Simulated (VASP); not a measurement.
# Co (Pm-3m) in VASP: a series of runs, part 2 of 2

VASP 6.6.1. Earlier steps stand in the parts before.

## Step 5: Relaxation of cell and atoms, r2SCAN

This run uses another cell than the first one, of 11.96 Å³/atom, 0.969 times its volume.

Input file POSCAR:

```
Co
1.0
    2.2868488050      0.0000000000      0.0000000000
    0.0000000000      2.2868488050      0.0000000000
    0.0000000000      0.0000000000      2.2868488050
Co
1
Direct
    0.0000000000      0.0000000000      0.0000000000
```

Input file INCAR.step1:

```
  ALGO = Normal
  EDIFF = 1E-4
  ENCUT = 600
  GGA = PE
  ISMEAR = -1
  LASPH = True
  LCHARG = False
  LREAL = False
  LWAVE = True
  NELM = 100
  PREC = Accurate
  SIGMA = 0.1
```

Input file INCAR.step2:

```
  ALGO = Normal
  EDIFF = 1E-7
  EDIFFG = -0.01
  ENCUT = 600
  IBRION = 2
  ISIF = 3
  ISMEAR = -1
  ISTART = 1
  LASPH = True
  LCHARG = False
  LMIXTAU = True
  LREAL = False
  LWAVE = False
  METAGGA = R2SCAN
  NELM = 100
  NSW = 80
  PREC = Accurate
  SIGMA = 0.1
```

Input file KPOINTS:

```
k-points
0
Gamma
  14 14 14
```

Potentials or basis: VASP PAW PBE potentials, release 64 (Co).

Started as:

```
cat potpaw_PBE.64/Co/POTCAR > POTCAR
cp INCAR.step1 INCAR
mpirun -np 1 vasp_std > vasp.out
cp INCAR.step2 INCAR
mpirun -np 1 vasp_std > vasp.out
```

OUTCAR:

```text
EDIFF = 1E-7
   EDIFFG = -0.01
   ENCUT = 600
   IBRION = 2
   ISIF = 3
   ISMEAR = -1
   ISTART = 1
   LASPH = True
   LREAL = False
   METAGGA = R2SCAN
   NELM = 100
   NSW = 80
   PREC = Accurate

 ion  position               nearest neighbor table
   1  0.000  0.000  0.000-

  LATTYP: Found a simple cubic cell.
 ALAT       =     2.2868488050

  Lattice vectors:

 A1 = (   2.2868488050,   0.0000000000,   0.0000000000)
 A2 = (   0.0000000000,   2.2868488050,   0.0000000000)
 A3 = (   0.0000000000,   0.0000000000,   2.2868488050)

Analysis of symmetry for initial positions (statically):
=====================================================================
 Subroutine PRICEL returns:
 Original cell was already a primitive cell.

 Routine SETGRP: Setting up the symmetry group for a
 simple cubic supercell.

 Subroutine GETGRP returns: Found 48 space group operations
[... 206 lines left out ...]

 k-point     1 :       0.0000    0.0000    0.0000
  band No.  band energies     occupation
      1       0.9724      2.00000
      2       5.8782      2.00000
      3       5.8782      2.00000
      4      10.6301      0.00781
      5      10.6301      0.00781
      6      10.6301      0.00781
      7      32.5718      0.00000
      8      32.5718      0.00000
[... 287 lines left out ...]
--------------------------------------- Ionic step        3  -------------------------------------------

 number of electron       8.9999989 magnetization

 Free energy of the ion-electron system (eV)
  ---------------------------------------------------
  ext. energy  EPLUGINS =         0.00000000
  ---------------------------------------------------
  free energy    TOTEN  =       -11.87514412 eV

  energy without entropy =      -11.78896839  energy(sigma->0) =      -11.83205626

 E-fermi :   9.3960     XC(G=0): -14.0295

 val. band max:        9.3849778657   @ k =   0.3571   0.1429   0.0714
 cond. band min:       9.4054444147   @ k =   0.2857   0.2143   0.0714
 fundamental gap:      0.0204665489
 Fermi energy:         9.3960107481

 k-point     1 :       0.0000    0.0000    0.0000
  band No.  band energies     occupation
      1       0.6048      2.00000
      2       5.4569      2.00000
      3       5.4569      2.00000
      4       9.9127      0.01134
      5       9.9127      0.01134
      6       9.9127      0.01134
      7      31.2837      0.00000
      8      31.2837      0.00000
[... 281 lines left out ...]
  FREE ENERGIE OF THE ION-ELECTRON SYSTEM (eV)
  ---------------------------------------------------
  free  energy   TOTEN  =       -11.8751441210 eV

  energy  without entropy=      -11.7889683921  energy(sigma->0) =      -11.83205626

 reached required accuracy - stopping structural energy minimisation
```

OSZICAR.step1:

```text
N       E                     dE             d eps       ncg     rms          rms(c)
DAV:   1     0.216104886776E+02    0.21610E+02   -0.46588E+03  1920   0.145E+03
DAV:   2    -0.668070618021E+01   -0.28291E+02   -0.27930E+02  1944   0.161E+02
DAV:   3    -0.693034001788E+01   -0.24963E+00   -0.24940E+00  2640   0.218E+01
DAV:   4    -0.693464788911E+01   -0.43079E-02   -0.43071E-02  2624   0.214E+00
DAV:   5    -0.693471547490E+01   -0.67586E-04   -0.67586E-04  2392   0.176E-01    0.842E+00
DAV:   6    -0.628891087123E+01    0.64580E+00   -0.13522E+01  2008   0.615E+01    0.369E+00
DAV:   7    -0.606725450266E+01    0.22166E+00   -0.19019E+00  1960   0.223E+01    0.121E+00
DAV:   8    -0.605609482594E+01    0.11160E-01   -0.15079E-02  2800   0.139E+00    0.393E-01
DAV:   9    -0.605456928728E+01    0.15255E-02   -0.23579E-03  2824   0.395E-01    0.534E-02
DAV:  10    -0.605457589235E+01   -0.66051E-05   -0.11302E-05  1056   0.566E-02
   1 F= -.60545759E+01 E0= -.60077416E+01  d E =-.936685E-01
```

It took 2.3 min on 1 thread of AMD EPYC 7R13 (Zen 3), shared host; peak memory 0.11 GiB.

What came out:

```yaml
Free_energy: -11.8751 eV
Relaxed_volume: 11.44 Å³/atom
Relaxed_cell: a = 2.253 Å, b = 2.253 Å, c = 2.253 Å, α = 90.00°, β = 90.00°, γ = 90.00°
Space_group_after_relaxing_to_0.05_Å: Pm-3m (No. 221)
Energy_gained_by_relaxing: 14.2 meV/atom
Ionic_steps: 3
Pressure_after_relaxing: -0.1 GPa
```

Step by step:
```csv
step,energy change (eV),largest force (eV/Å),pressure (GPa),volume (Å³)
1,0.0000,0.0000,-8.25,11.96
2,0.0013,0.0000,10.25,10.93
3,-0.0142,0.0000,-0.11,11.44
```

Final structure:
```xyz
1
Lattice="2.2530 0.0000 0.0000 0.0000 2.2530 0.0000 0.0000 0.0000 2.2530" Properties=species:S:1:pos:R:3 pbc="T T T"
Co    0.0000    0.0000    0.0000
```

Levels at points of the mesh, in eV from the Fermi level:
```csv
k point,band 1,band 2,band 3,band 4,band 5,band 6,band 7,band 8
"(0.00, 0.00, 0.00)",-8.79,-3.94,-3.94,0.52,0.52,0.52,21.89,21.89
"(0.50, 0.00, 0.00)",-4.14,-3.34,-1.31,-0.91,-0.91,0.64,5.31,25.87
"(0.50, 0.50, 0.00)",-4.84,-2.81,-0.62,-0.62,1.50,5.98,5.98,12.68
"(0.50, 0.50, 0.50)",-3.55,-3.55,-3.55,1.57,1.57,13.90,13.90,13.90
```

Caveat: the PAW data sets were made with another functional, which shifts forces and pressure a little; the run has no spin polarisation. Spin polarisation is off, so any magnetic state and its effect on volume and gap are missing.

## Step 6: Overview

```tsv
task	cell	k mesh	cutoff (eV)	gap on the mesh (eV)	pressure (GPa)
single point	a = 2.311 Å, 1 atom	16 × 16 × 16	520	none	-12.8
single point	a = 2.339 Å, 1 atom	16 × 16 × 16	520	none	-17.5
single point	a = 2.252 Å, 1 atom	23 × 23 × 23	520	none	-0.3
relaxation of cell and atoms	relaxed from a = 2.287 Å, 1 atom	14 × 14 × 14	600	none	-0.1
```

Alike in all rows: level r2SCAN; potentials or basis VASP PAW PBE potentials, release 64 (Co); no spin polarisation; smearing fermi-dirac 0.1 eV.

Caveats: the PAW data sets were made with another functional, which shifts forces and pressure a little; the run has no spin polarisation.

Absolute energies hang on the potentials; compare differences alone.
